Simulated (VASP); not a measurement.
BP, 2 atoms in the cell. The cell holds a slab with vacuum, 2 atoms: a = 3.160 Å, b = 3.160 Å, c = 21.320 Å, α = 90.00°, β = 90.00°, γ = 120.00°. 

| Quantity | Value |
| --- | --- |
| Program | VASP 6.6.1 |
| Task | single point |
| Functional | HSE06 |
| Potentials or basis | VASP PAW PBE potentials, release 64 (B, P) |
| Cutoff | 420 eV |
| k mesh | 6 × 6 × 1 |
| Occupations | gaussian, width 0.04 eV |
| Spin | no spin polarisation |
| Dipole correction | yes |
| Grid for exact exchange (PRECFOCK) | Normal |
| Further INCAR settings | ALGO = Normal; EDIFF = 1e-06; NBANDS = 11 |
| Share of exact exchange | 0.25 |
| Screening parameter | 0.2079 1/Å |

Potentials or basis: VASP PAW PBE potentials, release 64 (B, P).

Command:

```sh
$ cat potpaw_PBE.64/B/POTCAR potpaw_PBE.64/P/POTCAR > POTCAR
$ cp INCAR.step1 INCAR
$ mpirun -np 1 vasp_std > vasp.out
$ cp INCAR.step2 INCAR
$ mpirun -np 1 vasp_std > vasp.out
```

Hardware: 1 thread of Intel Xeon 8481C, on a shared host.

**Question.** Estimate the wall time of this run.

**Answer.** Run time: 4.3 min on 1 thread of Intel Xeon 8481C, with other jobs on the host, peak memory 0.36 GiB. Counts: k points 7.
